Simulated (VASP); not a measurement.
Input of a VASP 6.6.1 run:

Contents of INCAR:

```
SYSTEM = Al2O3
ALGO = Normal
DIPOL = 0.5 0.5 0.500
EDIFF = 1E-6
ENCUT = 520
GGA = PE
GGA_COMPAT = .FALSE.
IDIPOL = 3
ISIF = 2
ISMEAR = 0
IVDW = 12
LASPH = .TRUE.
LCHARG = .TRUE.
LDIPOL = .TRUE.
LELF = .TRUE.
LREAL = .FALSE.
LVACPOTAV = .TRUE.
LVHAR = .TRUE.
LWAVE = .FALSE.
NBANDS = 93
NELM = 120
NELMDL = -8
PREC = Accurate
SIGMA = 0.03
```

The input KPOINTS:

```
k-points
0
G
  4 4 1
  0 0 0
```

File POSCAR:

```
Al2O3
1.0
    4.7812180516      0.0000000000      0.0000000000
   -2.3906090258      4.1406562937      0.0000000000
    0.0000000000      0.0000000000     26.5293920033
Al O
12 18
Direct
    0.3333333333      0.6666666667      0.2910347772
    1.0000000000      0.0000000000      0.3283091284
    0.6666666667      0.3333333333      0.3383729868
    0.3333333333      0.6666666667      0.4100193235
    0.0000000000      0.0000000000      0.4268229674
    0.6666666667      0.3333333333      0.4901198123
    0.3333333333      0.6666666667      0.5098801689
    0.0000000000      0.0000000000      0.5731769828
    0.6666666667      0.3333333333      0.5899806918
    0.3333333333      0.6666666667      0.6616269662
    0.0000000000      0.0000000000      0.6716908348
    0.6666666667      0.3333333333      0.7089654262
    0.6826324301      0.0260729403      0.2950634383
    0.9739270597      0.6565594898      0.2950634383
    0.3434405102      0.3173675699      0.2950634383
    1.0007073957      0.3119049255      0.3765754631
    0.6880950745      0.6888024702      0.3765754631
    0.3111975298     -0.0007073957      0.3765754631
    0.3319056226      0.3594058695      0.4591009421
    0.6405941305      0.9724997531      0.4591009421
    0.0275002469      0.6680943774      0.4591009421
    0.6680943887      0.6405941085      0.5408990394
    0.3594058915      0.0275002802      0.5408990394
    0.9724997198      0.3319056113      0.5408990394
   -0.0007072708      0.6880952060      0.6234245090
    0.3119047940      0.3111975231      0.6234245090
    0.6888024769      0.0007072708      0.6234245090
    0.3173676061      0.9739271095      0.7049365861
    0.0260728905      0.3434404965      0.7049365861
    0.6565595035      0.6826323939      0.7049365861
```

Potentials or basis: VASP PAW PBE potentials, release 64 (Al, O).

Launch:

```sh
$ cat potpaw_PBE.64/Al/POTCAR potpaw_PBE.64/O/POTCAR > POTCAR
$ mpirun -np 1 vasp_std > vasp.out
```

(1) What does it give for the band gap on the k mesh?

(2) Predict the dispersion energy per atom.

(3) Predict the largest force.

## Answers

(1) 4.85 eV.

(2) -0.198 eV.

(3) 0.065 eV/Å.

Time and hardware: the PBE+D3(BJ) single point behind this (30 atoms in its input) needed 13 min of wall time on one MPI rank of virtual AMD Turin. The host was shared with other jobs, which can slow a run.
